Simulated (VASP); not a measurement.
## TeW: single point with PBE

TeW:

```
W Te
1.0
     0.00000    2.83202    2.83202
     2.83202    0.00000    2.83202
     2.83202    2.83202    0.00000
W Te
1 1
Direct
  0.00000 0.00000 0.00000
  0.50000 0.50000 0.50000
```

- Program: VASP 6.6.1
- Task: single point
- Functional: PBE
- Potentials or basis: VASP PAW PBE potentials, release 64 (W_sv, Te)
- Cutoff: 520 eV
- k mesh: 14 × 14 × 14
- Occupations: gaussian, width 0.1 eV
- Spin: collinear spin
- Starting moments: [0.85, -0.01] μB
- Fixed moment: 1 μB

| Quantity | Value |
| --- | --- |
| Pressure | -3.4 GPa |
| Net moment | 1.00 μB per cell |
| Site moments | W +0.82; Te -0.02 μB |
| Valence electrons inside the program's atomic spheres | W 11.88; Te 3.43 |

Run time: 100 s on 1 thread of AMD EPYC 9R45 96-Core Processor (Zen 5) (shared host), peak memory 0.27 GiB.

Caveat: the cell stands under tension; the total moment is fixed, so each spin has its own Fermi level and the state may be an excited one.
